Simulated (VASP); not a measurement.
# Si2PbO3 (P-3m1) in VASP: notebook

Runs on Si2PbO3. Level: PBE. Tasks: single point.

Program: VASP 6.6.1. These are calculated values, not measurements. Logs are shortened: lines on timing, memory, paths and dates and some standing lists are left out, and cuts for length are marked.

## 1. The cell of the first run

Symmetry: P-3m1, No. 164, trigonal system. The conventional cell has a = 3.081 Å, b = 3.081 Å, c = 13.313 Å, α = 90.00°, β = 90.00°, γ = 120.00°. Within 2.5 Å of Si (site symmetry 3m) lie 6 O at 1.91 to 2.23 Å. Within 4.1 Å of Pb (site symmetry -3m) lie 6 Pb at 3.08 Å. O (site symmetry -3m) has 6 Si at 2.23 Å and 6 O at 2.71 Å within 2.9 Å. O (site symmetry 3m) has 3 Si at 1.91 Å within 2.5 Å.

## 2. Single point, PBE

The input, INCAR:

```
SYSTEM = Si2PbO3
  ALGO = Normal
  EDIFF = 1E-7
  ENCUT = 520
  GGA = PE
  ISIF = 2
  ISMEAR = 0
  LASPH = .True.
  LCHARG = .True.
  LELF = .True.
  LREAL = .False.
  LVHAR = .True.
  LWAVE = .False.
  NBANDS = 29
  NELM = 80
  PREC = Accurate
  SIGMA = 0.1
```

The input, KPOINTS:

```
k-points
0
Gamma
  12 12 4
  0 0 0
```

The input, POSCAR:

```
Si2PbO3
1.0
    3.0810031982      0.0000000000      0.0000000000
   -1.5405015991      2.6682270387      0.0000000000
    0.0000000000      0.0000000000     13.3127389239
Si Pb O
2 1 3
Direct
    0.6666666667      0.3333333333      0.1006547516
    0.3333333333      0.6666666667      0.8993452484
    0.0000000000      0.0000000000      0.5000000000
    0.0000000000      0.0000000000      0.0000000000
    0.3333333333      0.6666666667      0.1538783063
    0.6666666667      0.3333333333      0.8461216937
```

Potentials or basis: VASP PAW PBE potentials, release 64 (Si, Pb_d, O).

The run is started by

```console
$ cat potpaw_PBE.64/Si/POTCAR potpaw_PBE.64/Pb_d/POTCAR potpaw_PBE.64/O/POTCAR > POTCAR
$ mpirun -np 1 vasp_std > vasp.out
```

OUTCAR:

```text
SYSTEM = Si2PbO3
   EDIFF = 1E-7
   ENCUT = 520
   GGA = PE
   ISIF = 2
   ISMEAR = 0
   LASPH = .True.
   LREAL = .False.
   NELM = 80
   PREC = Accurate

 ion  position               nearest neighbor table
   1  0.667  0.333  0.101-   5 1.91   5 1.91   5 1.91   4 2.23   4 2.23   4 2.23
   2  0.333  0.667  0.899-   6 1.91   6 1.91   6 1.91   4 2.23   4 2.23   4 2.23
   3  0.000  0.000  0.500-
   4  0.000  0.000  0.000-   1 2.23   2 2.23   2 2.23   1 2.23   1 2.23   2 2.23
   5  0.333  0.667  0.154-   1 1.91   1 1.91   1 1.91
   6  0.667  0.333  0.846-   2 1.91   2 1.91   2 1.91

  LATTYP: Found a hexagonal cell.
 ALAT       =     3.0810031982
 C/A-ratio  =     4.3209104527

  Lattice vectors:

 A1 = (   3.0810031982,   0.0000000000,   0.0000000000)
 A2 = (  -1.5405015991,   2.6682270387,   0.0000000000)
 A3 = (   0.0000000000,   0.0000000000,  13.3127389239)

Analysis of symmetry for initial positions (statically):
=====================================================================
 Subroutine PRICEL returns:
 Original cell was already a primitive cell.

 Routine SETGRP: Setting up the symmetry group for a
 hexagonal supercell.

 Subroutine GETGRP returns: Found 12 space group operations
 (whereof 12 operations were pure point group operations)
 out of a pool of 24 trial point group operations.

The static configuration has the point symmetry D_3d.

Analysis of symmetry for dynamics (positions and initial velocities):
=====================================================================
 Subroutine PRICEL returns:
 Original cell was already a primitive cell.

 Routine SETGRP: Setting up the symmetry group for a
 hexagonal supercell.

 Subroutine GETGRP returns: Found 12 space group operations
 (whereof 12 operations were pure point group operations)
 out of a pool of 24 trial point group operations.

The dynamic configuration has the point symmetry D_3d.

 Subroutine INISYM returns: Found 12 space group operations
 (whereof 12 operations are pure point group operations),
 and found     1 'primitive' translations

----------------------------------------------------------------------------------------

                                     Primitive cell

  volume of cell :     109.4416

  direct lattice vectors                    reciprocal lattice vectors
     3.081003198  0.000000000  0.000000000     0.324569608  0.187390351  0.000000000
    -1.540501599  2.668227039  0.000000000     0.000000000  0.374780701  0.000000000
     0.000000000  0.000000000 13.312738924     0.000000000  0.000000000  0.075116023

  length of vectors
     3.081003198  3.081003198 13.312738924     0.374780701  0.374780701  0.075116023

  position of ions in fractional coordinates (direct lattice)
     0.666666667  0.333333333  0.100654752
     0.333333333  0.666666667  0.899345248
     0.000000000  0.000000000  0.500000000
     0.000000000  0.000000000  0.000000000
     0.333333333  0.666666667  0.153878306
     0.666666667  0.333333333  0.846121694

  ion indices of the primitive-cell ions
   primitive index   ion index
                 1           1
                 2           2
                 3           3
                 4           4
                 5           5
                 6           6

----------------------------------------------------------------------------------------

 KPOINTS: k-points

Automatic generation of k-mesh.
 Grid dimensions read from file:
 generate k-points for:   12   12    4

 Generating k-lattice:

  Cartesian coordinates                     Fractional coordinates (reciprocal lattice)
     0.027047467  0.015615863  0.000000000     0.083333333  0.000000000  0.000000000
     0.000000000  0.031231725  0.000000000     0.000000000  0.083333333  0.000000000
     0.000000000  0.000000000  0.018779006     0.000000000  0.000000000  0.250000000

  Length of vectors
     0.031231725  0.031231725  0.018779006

  Shift w.r.t. Gamma in fractional coordinates (k-lattice)
     0.000000000  0.000000000  0.000000000

 Subroutine IBZKPT returns following result:
 ===========================================

 Found     69 irreducible k-points:

 Following reciprocal coordinates:
            Coordinates               Weight
  0.000000  0.000000  0.000000      1.000000
  0.083333 -0.000000  0.000000      6.000000
  0.166667 -0.000000  0.000000      6.000000
  0.250000  0.000000  0.000000      6.000000
  0.333333 -0.000000  0.000000      6.000000
  0.416667 -0.000000  0.000000      6.000000
[... 16 lines left out ...]
  0.166667 -0.000000  0.250000      6.000000
  0.000000  0.166667  0.250000      6.000000
 [... further k-points ...]
   k-points           NKPTS =     69   k-points in BZ     NKDIM =     69   number of bands    NBANDS=     29
   number of dos      NEDOS =    301   number of ions     NIONS =      6
   total plane-waves  NPLWV =  57600
   dimension x,y,z NGX =    24 NGY =   24 NGZ =  100
   dimension x,y,z NGXF=    48 NGYF=   48 NGZF=  200
   ions per type =               2   1   3
   NGX,Y,Z   is equivalent  to a cutoff of  12.95, 12.95, 12.49 a.u.
   NGXF,Y,Z  is equivalent  to a cutoff of  25.90, 25.90, 24.98 a.u.
 SYSTEM =  Si2PbO3
   PREC   = accura    normal or accurate (medium, high low for compatibility)
   ISTART =      0    job   : 0-new  1-cont  2-samecut
   ICHARG =      2    charge: 1-file 2-atom 10-const
   ISPIN  =      1    spin polarized calculation?
   LNONCOLLINEAR =      F non collinear calculations
   LSORBIT =      F    spin-orbit coupling
   LASPH  =      T    aspherical Exc in radial PAW
   ENCUT  =  520.0 eV  38.22 Ry    6.18 a.u.   5.73  5.73 24.75*2*pi/ulx,y,z
   NELM   =     80;   NELMIN=  2; NELMDL= -5     # of ELM steps
   EDIFF  = 0.1E-06   stopping-criterion for ELM
   LREAL  =      F    real-space projection
   EDIFFG = 0.1E-05   stopping-criterion for IOM
   NSW    =      0    number of steps for IOM
   IBRION =     -1    ionic relax: 0-MD 1-quasi-New 2-CG
   NFREE  =      0    steps in history (QN), initial steepest desc. (CG)
   ISIF   =      2    stress and relaxation
   ISYM   =      2    0-nonsym 1-usesym 2-fastsym
   POTIM  = 0.5000    time-step for ionic-motion
   TEBEG  =    0.0;   TEEND  =   0.0 temperature during run
   PSTRESS=    0.0 pullay stress
   NELECT =      40.0000    total number of electrons
   NUPDOWN=      -1.0000    fix difference up-down
   EMIN   =  10.00;   EMAX   =-10.00  energy-range for DOS
   EFERMI =   0.00;   METHOD = LEGACY
   ISMEAR =     0;   SIGMA  =   0.10  broadening in eV -4-tet -1-fermi 0-gaus
   EFERMI_NEDOS =   21; number of points for ismear=-14 and -15
   IALGO  =     38    algorithm
   IMIX   =      4    mixing-type and parameters
     AMIX     =   0.40;   BMIX     =  1.00
     AMIX_MAG =   1.60;   BMIX_MAG =  1.00
  volume/ion in A,a.u.               =      18.24       123.09
  Fermi-wavevector in a.u.,A,eV,Ry     =   1.170489  2.211904 18.640591  1.370045
  Thomas-Fermi vector in A             =   2.306947
   LORBIT       =      0    0 simple, 1 ext, 2 COOP (PROOUT), +10 PAW based schemes
   GGA     = PE    functional components
   LHFCALC =     F    Hartree Fock is set to
   AEXX    =    0.0000 exact exchange contribution
   IVDW    =     0    specifies the selected vdW correction
   LEPSILON=     F    determine dielectric tensor
   LRPA    =     F    only Hartree local field effects (RPA)
 non-spin polarized calculation
 Gauss-broadening in eV      SIGMA  =   0.10
  energy-cutoff  :      520.00
  volume of cell :      109.44
 maximum number of plane-waves:      2972
 NGX is ok and might be reduce to    24

 number of electron      39.9999993 magnetization

 Free energy of the ion-electron system (eV)
  ---------------------------------------------------
  ext. energy  EPLUGINS =         0.00000000
  ---------------------------------------------------
  free energy    TOTEN  =       -34.63806293 eV

  energy without entropy =      -34.62047125  energy(sigma->0) =      -34.62926709

 E-fermi :   5.2379     XC(G=0):  -8.8491

 val. band max:        5.2340556710   @ k =   0.1667   0.0833   0.5000
 cond. band min:       5.2404648639   @ k =  -0.0833   0.2500   0.2500
 fundamental gap:      0.0064091929
 Fermi energy:         5.2378813279

 k-point     1 :       0.0000    0.0000    0.0000
  band No.  band energies     occupation
      1     -17.5785      2.00000
      2     -16.8748      2.00000
      3     -15.2638      2.00000
      4     -12.3460      2.00000
      5     -12.1808      2.00000
      6     -12.1808      2.00000
[... 21 lines left out ...]
     28      11.5180      0.00000
     29      11.5180      0.00000

 k-point     2 :       0.0833   -0.0000    0.0000
  band No.  band energies     occupation
      1     -17.5056      2.00000
      2     -16.8202      2.00000
      3     -15.2436      2.00000
      4     -12.3125      2.00000
      5     -12.1886      2.00000
      6     -12.1371      2.00000
[... 21 lines left out ...]
     28      11.4613      0.00000
     29      11.6750      0.00000

 k-point     3 :       0.1667   -0.0000    0.0000
  band No.  band energies     occupation
      1     -17.2951      2.00000
      2     -16.6660      2.00000
      3     -15.1922      2.00000
      4     -12.3030      2.00000
      5     -12.1317      2.00000
      6     -12.0159      2.00000
[... 21 lines left out ...]
     28      11.1354      0.00000
     29      11.7510      0.00000

 k-point     4 :       0.2500    0.0000    0.0000
  band No.  band energies     occupation
      1     -16.9735      2.00000
      2     -16.4429      2.00000
      3     -15.1376      2.00000
      4     -12.3702      2.00000
      5     -11.9836      2.00000
      6     -11.9330      2.00000
[... 597 lines left out ...]
     28      11.2975      0.00000
     29      11.6751      0.00000

 k-point    23 :       0.1667   -0.0000    0.2500
  band No.  band energies     occupation
      1     -17.2951      2.00000
      2     -16.6660      2.00000
      3     -15.1922      2.00000
      4     -12.3030      2.00000
      5     -12.1317      2.00000
      6     -12.0158      2.00000
[... 21 lines left out ...]
     28      11.1328      0.00000
     29      11.4993      0.00000

 k-point    24 :       0.0000    0.1667    0.2500
  band No.  band energies     occupation
      1     -17.2951      2.00000
      2     -16.6660      2.00000
      3     -15.1922      2.00000
      4     -12.3030      2.00000
      5     -12.1317      2.00000
      6     -12.0158      2.00000
[... 21 lines left out ...]
     28      11.1414      0.00000
     29      11.5373      0.00000

 [... further k-points ...]

------------------------ aborting loop because EDIFF is reached ----------------------------------------

  FORCE on cell =-STRESS in cart. coord.  units (eV):
  Direction    XX          YY          ZZ          XY          YZ          ZX
  --------------------------------------------------------------------------------------
  -------------------------------------------------------------------------------------
  Total        0.0724856      0.0724856     -0.0063957      0.0000000     -0.0000000      0.0000000
  in kB        1.0611584      1.0611584     -0.0936307      0.0000000     -0.0000000      0.0000000
  external PRESSURE =       0.6762287 kB  Pullay stress =       0.0000000 kB

 VOLUME and BASIS-vectors are now :
 -----------------------------------------------------------------------------
  energy-cutoff  :      520.00
  volume of cell :      109.44
      direct lattice vectors                 reciprocal lattice vectors
     3.081003198  0.000000000  0.000000000     0.324569608  0.187390351  0.000000000
    -1.540501599  2.668227039  0.000000000     0.000000000  0.374780701  0.000000000
     0.000000000  0.000000000 13.312738924     0.000000000  0.000000000  0.075116023

 POSITION                                       TOTAL-FORCE (eV/Angst)
 -----------------------------------------------------------------------------------
      1.54050      0.88941      1.33999         0.000000     -0.000000     -0.000851
     -0.00000      1.77882     11.97275        -0.000000      0.000000      0.000851
      0.00000      0.00000      6.65637        -0.000000      0.000000      0.000000
      0.00000      0.00000      0.00000        -0.000000      0.000000      0.000000
     -0.00000      1.77882      2.04854         0.000000     -0.000000      0.010610
      1.54050      0.88941     11.26420        -0.000000      0.000000     -0.010610
 -----------------------------------------------------------------------------------
    total drift:                               -0.000000      0.000000      0.000000

  FREE ENERGIE OF THE ION-ELECTRON SYSTEM (eV)
  ---------------------------------------------------
  free  energy   TOTEN  =       -34.6380629255 eV

  energy  without entropy=      -34.6204712504  energy(sigma->0) =      -34.62926709
```

Run time: 97 s. Hardware: 1 thread of Intel Xeon 6975P-C (Granite Rapids), shared host; peak memory 0.35 GiB.

What came out:

```yaml
Free_energy: -34.6381 eV
Pressure: 0.1 GPa
Largest_force: 0.011 eV/Å
Band_gap_on_the_k_mesh: zero (bands 20 and 21 overlap by 1.04 eV)
```

Forces in eV/Å, atoms in the order of the input:
```
Si   0.000  0.000 -0.001
Si   0.000  0.000  0.001
Pb   0.000  0.000  0.000
O    0.000  0.000  0.000
O    0.000  0.000  0.011
O    0.000  0.000 -0.011
```

Stress tensor (GPa, compression positive):
```
 0.11  0.00  0.00
 0.00  0.11  0.00
 0.00  0.00 -0.01
```

Caveat: spin-orbit coupling is left out, which moves the levels of the heavy elements.

[end of part 1 of 2]
